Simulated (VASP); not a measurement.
# FeS2 (Pnnm) in VASP: single point with PBE

Aim: the single point of FeS2 with PBE.

Everything below comes from runs of VASP 6.6.1. Logs are shortened: lines on timing, memory, paths and dates and some standing lists are left out, and cuts for length are marked.

## Step 1: The cell of the first run

The structure is orthorhombic, space group Pnnm (No. 58). The conventional cell has a = 4.598 Å, b = 5.576 Å, c = 3.492 Å, α = 90.00°, β = 90.00°, γ = 90.00°. Fe (site symmetry 2/m) has 6 S at 2.30 to 2.31 Å within 3.0 Å. Within 3.8 Å of S (site symmetry m) lie 6 Fe at 2.30 to 3.77 Å and 12 S at 2.38 to 3.49 Å.

## Step 2: Single point, PBE (14.92 Å³/atom)

Contents of INCAR:

```
  ALGO = Normal
  EDIFF = 1E-6
  ENCUT = 600
  GGA = PE
  GGA_COMPAT = False
  ISIF = 2
  ISMEAR = 0
  LASPH = True
  LCHARG = False
  LREAL = False
  LWAVE = False
  NBANDS = 29
  NELM = 120
  PREC = Accurate
  SIGMA = 0.02
```

Contents of KPOINTS:

```
k-points
0
Gamma
  6 6 8
```

Contents of POSCAR:

```
FeS2
1.0
    4.5977587195      0.0000000000      0.0000000000
    0.0000000000      5.5755478171      0.0000000000
    0.0000000000      0.0000000000      3.4924646254
Fe S
2 4
Direct
    0.0000000000      0.0000000000      0.0000000000
    0.5000000000      0.5000000000      0.5000000000
    0.2094304648      0.3748179749      0.0000000000
    0.2905695352      0.8748179749      0.5000000000
    0.7905695352      0.6251820251      0.0000000000
    0.7094304648      0.1251820251      0.5000000000
```

Potentials or basis: VASP PAW PBE potentials, release 64 (Fe, S).

Started as:

```sh
$ cat potpaw_PBE.64/Fe/POTCAR potpaw_PBE.64/S/POTCAR > POTCAR
$ mpirun -np 1 vasp_std > vasp.out
```

OUTCAR:

```text
EDIFF = 1E-6
   ENCUT = 600
   GGA = PE
   ISIF = 2
   ISMEAR = 0
   LASPH = True
   LREAL = False
   NELM = 120
   PREC = Accurate

 ion  position               nearest neighbor table
   1  0.000  0.000  0.000-   3 2.30   5 2.30   4 2.31   6 2.31   4 2.31   6 2.31
   2  0.500  0.500  0.500-   4 2.30   6 2.30   5 2.31   3 2.31   3 2.31   5 2.31
   3  0.209  0.375  0.000-   1 2.30   2 2.31   2 2.31   5 2.38
   4  0.291  0.875  0.500-   2 2.30   1 2.31   1 2.31   6 2.38
   5  0.791  0.625  0.000-   1 2.30   2 2.31   2 2.31   3 2.38
   6  0.709  0.125  0.500-   2 2.30   1 2.31   1 2.31   4 2.38

  LATTYP: Found a simple orthorhombic cell.
 ALAT       =     3.4924646254
 B/A-ratio  =     1.3164796820
 C/A-ratio  =     1.5964507633

  Lattice vectors:

 A1 = (   0.0000000000,   0.0000000000,   3.4924646254)
 A2 = (   4.5977587195,   0.0000000000,   0.0000000000)
 A3 = (   0.0000000000,   5.5755478171,   0.0000000000)

Analysis of symmetry for initial positions (statically):
=====================================================================
 Subroutine PRICEL returns:
 Original cell was already a primitive cell.

 Routine SETGRP: Setting up the symmetry group for a
 simple orthorhombic supercell.

 Subroutine GETGRP returns: Found  8 space group operations
 (whereof  4 operations were pure point group operations)
 out of a pool of  8 trial point group operations.

The static configuration has the point symmetry C_2h.
 The point group associated with its full space group is D_2h.

Analysis of symmetry for dynamics (positions and initial velocities):
=====================================================================
 Subroutine PRICEL returns:
 Original cell was already a primitive cell.

 Routine SETGRP: Setting up the symmetry group for a
 simple orthorhombic supercell.

 Subroutine GETGRP returns: Found  8 space group operations
 (whereof  4 operations were pure point group operations)
 out of a pool of  8 trial point group operations.

The dynamic configuration has the point symmetry C_2h.
 The point group associated with its full space group is D_2h.

 Subroutine INISYM returns: Found  8 space group operations
 (whereof  4 operations are pure point group operations),
 and found     1 'primitive' translations

----------------------------------------------------------------------------------------

                                     Primitive cell

  volume of cell :      89.5294

  direct lattice vectors                    reciprocal lattice vectors
     4.597758719  0.000000000  0.000000000     0.217497277  0.000000000  0.000000000
     0.000000000  5.575547817  0.000000000     0.000000000  0.179354573  0.000000000
     0.000000000  0.000000000  3.492464625     0.000000000  0.000000000  0.286330746

  length of vectors
     4.597758719  5.575547817  3.492464625     0.217497277  0.179354573  0.286330746

  position of ions in fractional coordinates (direct lattice)
     0.000000000  0.000000000  0.000000000
     0.500000000  0.500000000  0.500000000
     0.209430465  0.374817975  0.000000000
     0.290569535  0.874817975  0.500000000
     0.790569535  0.625182025  0.000000000
     0.709430465  0.125182025  0.500000000

  ion indices of the primitive-cell ions
   primitive index   ion index
                 1           1
                 2           2
                 3           3
                 4           4
                 5           5
                 6           6

----------------------------------------------------------------------------------------

 KPOINTS: k-points

Automatic generation of k-mesh.
 Grid dimensions read from file:
 generate k-points for:    6    6    8

 Generating k-lattice:

  Cartesian coordinates                     Fractional coordinates (reciprocal lattice)
     0.036249546  0.000000000  0.000000000     0.166666667  0.000000000  0.000000000
     0.000000000  0.029892429  0.000000000     0.000000000  0.166666667  0.000000000
     0.000000000  0.000000000  0.035791343     0.000000000  0.000000000  0.125000000

  Length of vectors
     0.036249546  0.029892429  0.035791343

  Shift w.r.t. Gamma in fractional coordinates (k-lattice)
     0.000000000  0.000000000  0.000000000

 Subroutine IBZKPT returns following result:
 ===========================================

 Found     80 irreducible k-points:

 Following reciprocal coordinates:
            Coordinates               Weight
  0.000000  0.000000  0.000000      1.000000
  0.166667  0.000000  0.000000      2.000000
  0.333333  0.000000  0.000000      2.000000
  0.500000  0.000000  0.000000      1.000000
  0.000000  0.166667  0.000000      2.000000
  0.166667  0.166667  0.000000      4.000000
[... 16 lines left out ...]
  0.333333  0.166667  0.125000      8.000000
  0.500000  0.166667  0.125000      4.000000
 [... further k-points ...]
   k-points           NKPTS =     80   k-points in BZ     NKDIM =     80   number of bands    NBANDS=     29
   number of dos      NEDOS =    301   number of ions     NIONS =      6
   total plane-waves  NPLWV =  53760
   dimension x,y,z NGX =    40 NGY =   48 NGZ =   28
   dimension x,y,z NGXF=    80 NGYF=   96 NGZF=   56
   ions per type =               2   4
   NGX,Y,Z   is equivalent  to a cutoff of  14.46, 14.31, 13.33 a.u.
   NGXF,Y,Z  is equivalent  to a cutoff of  28.93, 28.62, 26.66 a.u.
 SYSTEM =  unknown system
   PREC   = accura    normal or accurate (medium, high low for compatibility)
   ISTART =      0    job   : 0-new  1-cont  2-samecut
   ICHARG =      2    charge: 1-file 2-atom 10-const
   ISPIN  =      1    spin polarized calculation?
   LNONCOLLINEAR =      F non collinear calculations
   LSORBIT =      F    spin-orbit coupling
   LASPH  =      T    aspherical Exc in radial PAW
   ENCUT  =  600.0 eV  44.10 Ry    6.64 a.u.   9.18 11.14  6.98*2*pi/ulx,y,z
   NELM   =    120;   NELMIN=  2; NELMDL= -5     # of ELM steps
   EDIFF  = 0.1E-05   stopping-criterion for ELM
   LREAL  =      F    real-space projection
[... 7 lines left out ...]
   TEBEG  =    0.0;   TEEND  =   0.0 temperature during run
   PSTRESS=    0.0 pullay stress
   NELECT =      40.0000    total number of electrons
   NUPDOWN=      -1.0000    fix difference up-down
   EMIN   =  10.00;   EMAX   =-10.00  energy-range for DOS
   EFERMI =   0.00;   METHOD = LEGACY
   ISMEAR =     0;   SIGMA  =   0.02  broadening in eV -4-tet -1-fermi 0-gaus
   EFERMI_NEDOS =   21; number of points for ismear=-14 and -15
   IALGO  =     38    algorithm
   IMIX   =      4    mixing-type and parameters
     AMIX     =   0.40;   BMIX     =  1.00
     AMIX_MAG =   1.60;   BMIX_MAG =  1.00
  volume/ion in A,a.u.               =      14.92       100.70
  Fermi-wavevector in a.u.,A,eV,Ry     =   1.251525  2.365040 21.311012  1.566315
  Thomas-Fermi vector in A             =   2.385469
   LORBIT       =      0    0 simple, 1 ext, 2 COOP (PROOUT), +10 PAW based schemes
   GGA     = PE    functional components
   LHFCALC =     F    Hartree Fock is set to
   AEXX    =    0.0000 exact exchange contribution
   IVDW    =     0    specifies the selected vdW correction
   LEPSILON=     F    determine dielectric tensor
   LRPA    =     F    only Hartree local field effects (RPA)
 non-spin polarized calculation
 Gauss-broadening in eV      SIGMA  =   0.02
  energy-cutoff  :      600.00
  volume of cell :       89.53
 maximum number of plane-waves:      3010
 NGX is ok and might be reduce to    40

 number of electron      40.0000006 magnetization

 Free energy of the ion-electron system (eV)
  ---------------------------------------------------
  ext. energy  EPLUGINS =         0.00000000
  ---------------------------------------------------
  free energy    TOTEN  =       -35.79237611 eV

  energy without entropy =      -35.79237611  energy(sigma->0) =      -35.79237611

 E-fermi :   6.5849     XC(G=0): -11.2349

 val. band max:        6.4633006695   @ k =   0.1667   0.0000   0.2500
 cond. band min:       7.1003386665   @ k =   0.0000   0.5000   0.5000
 fundamental gap:      0.6370379970
 Fermi energy:         6.5848925938

 k-point     1 :       0.0000    0.0000    0.0000
  band No.  band energies     occupation
      1      -9.3276      2.00000
      2      -7.2016      2.00000
      3      -5.7518      2.00000
      4      -5.2149      2.00000
      5      -0.4393      2.00000
      6       0.8976      2.00000
[... 21 lines left out ...]
     28      12.2259      0.00000
     29      13.8086      0.00000

 k-point     2 :       0.1667    0.0000    0.0000
  band No.  band energies     occupation
      1      -9.1745      2.00000
      2      -7.1781      2.00000
      3      -5.7852      2.00000
      4      -5.6351      2.00000
      5       0.2210      2.00000
      6       0.5306      2.00000
[... 21 lines left out ...]
     28      12.5484      0.00000
     29      13.0131      0.00000

 k-point     3 :       0.3333    0.0000    0.0000
  band No.  band energies     occupation
      1      -8.7283      2.00000
      2      -7.3617      2.00000
      3      -6.1746      2.00000
      4      -5.9092      2.00000
      5      -0.2049      2.00000
      6      -0.0225      2.00000
[... 21 lines left out ...]
     28      12.0041      0.00000
     29      13.0121      0.00000

 k-point     4 :       0.5000    0.0000    0.0000
  band No.  band energies     occupation
      1      -8.0466      2.00000
      2      -8.0466      2.00000
      3      -6.1181      2.00000
      4      -6.1181      2.00000
      5      -0.3636      2.00000
      6      -0.3636      2.00000
[... 21 lines left out ...]
     28      11.9591      0.00000
     29      13.3049      0.00000

 k-point     5 :       0.0000    0.1667    0.0000
  band No.  band energies     occupation
      1      -9.2312      2.00000
      2      -7.4534      2.00000
      3      -5.6177      2.00000
      4      -5.2131      2.00000
      5      -0.3766      2.00000
      6       1.1031      2.00000
[... 21 lines left out ...]
     28      12.7695      0.00000
     29      14.1700      0.00000
[... 510 lines left out ...]
     28      12.8179      0.00000
     29      13.6756      0.00000

 k-point    22 :       0.1667    0.1667    0.1250
  band No.  band energies     occupation
      1      -8.9641      2.00000
      2      -7.3604      2.00000
      3      -5.7420      2.00000
      4      -5.5259      2.00000
      5       0.2270      2.00000
      6       0.5299      2.00000
[... 21 lines left out ...]
     28      13.1155      0.00000
     29      13.8183      0.00000

 k-point    23 :       0.3333    0.1667    0.1250
  band No.  band energies     occupation
      1      -8.5374      2.00000
      2      -7.3748      2.00000
      3      -6.2437      2.00000
      4      -5.8642      2.00000
      5      -0.0933      2.00000
      6       0.3810      2.00000
[... 21 lines left out ...]
     28      13.0073      0.00000
     29      13.6174      0.00000

 k-point    24 :       0.5000    0.1667    0.1250
  band No.  band energies     occupation
      1      -7.9040      2.00000
      2      -7.9040      2.00000
      3      -6.1970      2.00000
      4      -6.1970      2.00000
      5      -0.0637      2.00000
      6      -0.0637      2.00000
[... 21 lines left out ...]
     28      12.6073      0.00000
     29      14.0200      0.00000

 [... further k-points ...]

------------------------ aborting loop because EDIFF is reached ----------------------------------------

  FORCE on cell =-STRESS in cart. coord.  units (eV):
  Direction    XX          YY          ZZ          XY          YZ          ZX
  --------------------------------------------------------------------------------------
  -------------------------------------------------------------------------------------
  Total       -6.3606101     -6.3159665     -6.2266525     -0.0000000      0.0000000      0.0000000
  in kB     -113.8265629   -113.0276409   -111.4293192     -0.0000000      0.0000000      0.0000000
  external PRESSURE =    -112.7611743 kB  Pullay stress =       0.0000000 kB

 VOLUME and BASIS-vectors are now :
 -----------------------------------------------------------------------------
  energy-cutoff  :      600.00
  volume of cell :       89.53
      direct lattice vectors                 reciprocal lattice vectors
     4.597758719  0.000000000  0.000000000     0.217497277  0.000000000  0.000000000
     0.000000000  5.575547817  0.000000000     0.000000000  0.179354573  0.000000000
     0.000000000  0.000000000  3.492464625     0.000000000  0.000000000  0.286330746

 POSITION                                       TOTAL-FORCE (eV/Angst)
 -----------------------------------------------------------------------------------
      0.00000      0.00000      0.00000         0.000000      0.000000      0.000000
      2.29888      2.78777      1.74623         0.000000      0.000000      0.000000
      0.96291      2.08982      0.00000        -0.040640      0.020503     -0.000000
      1.33597      4.87759      1.74623         0.040640      0.020503     -0.000000
      3.63485      3.48573      0.00000         0.040640     -0.020503      0.000000
      3.26179      0.69796      1.74623        -0.040640     -0.020503      0.000000
 -----------------------------------------------------------------------------------
    total drift:                               -0.000000      0.000000     -0.000000

  FREE ENERGIE OF THE ION-ELECTRON SYSTEM (eV)
  ---------------------------------------------------
  free  energy   TOTEN  =       -35.7923761100 eV

  energy  without entropy=      -35.7923761100  energy(sigma->0) =      -35.79237611
```

Run time: 5.2 min. Hardware: 1 thread of Oxide Virtual Turin-like, shared host; peak memory 0.32 GiB.

Results:

* Free energy: -35.7924 eV
* Pressure: -11.3 GPa
* Largest force: 0.046 eV/Å
* Band gap on the k mesh: 0.64 eV (least direct gap 0.91 eV)

Forces on the atoms (eV/Å):
```
Fe   0.000  0.000  0.000
Fe   0.000  0.000  0.000
S   -0.041  0.021  0.000
S    0.041  0.021  0.000
S    0.041 -0.021  0.000
S   -0.041 -0.021  0.000
```

Levels at points of the mesh, in eV from the valence-band top:
```tsv
k point	band 16	band 17	band 18	band 19	band 20	band 21	band 22	band 23	band 24	band 25
(0.00, 0.00, 0.00)	-0.90	-0.74	-0.62	-0.60	-0.33	0.94	1.14	2.21	2.76	2.97
(0.50, 0.00, 0.00)	-0.98	-0.52	-0.52	-0.12	-0.12	1.54	1.54	1.77	1.77	2.42
(0.00, 0.50, 0.00)	-0.86	-0.64	-0.64	-0.25	-0.25	0.90	0.90	2.16	2.16	2.63
(0.50, 0.50, 0.00)	-1.28	-0.89	-0.89	-0.73	-0.73	1.11	1.11	1.92	1.92	2.65
(0.00, 0.00, 0.50)	-1.30	-0.67	-0.67	-0.33	-0.33	1.22	1.22	1.49	1.49	1.98
(0.50, 0.00, 0.50)	-0.82	-0.59	-0.59	-0.27	-0.27	1.27	1.27	1.41	1.41	3.16
(0.00, 0.50, 0.50)	-1.65	-1.13	-1.13	-0.30	-0.30	0.64	0.64	2.16	2.16	2.56
(0.50, 0.50, 0.50)	-1.20	-0.42	-0.42	-0.29	-0.29	1.25	1.25	1.82	1.82	2.16
```

Caveat: the cell stands under tension.
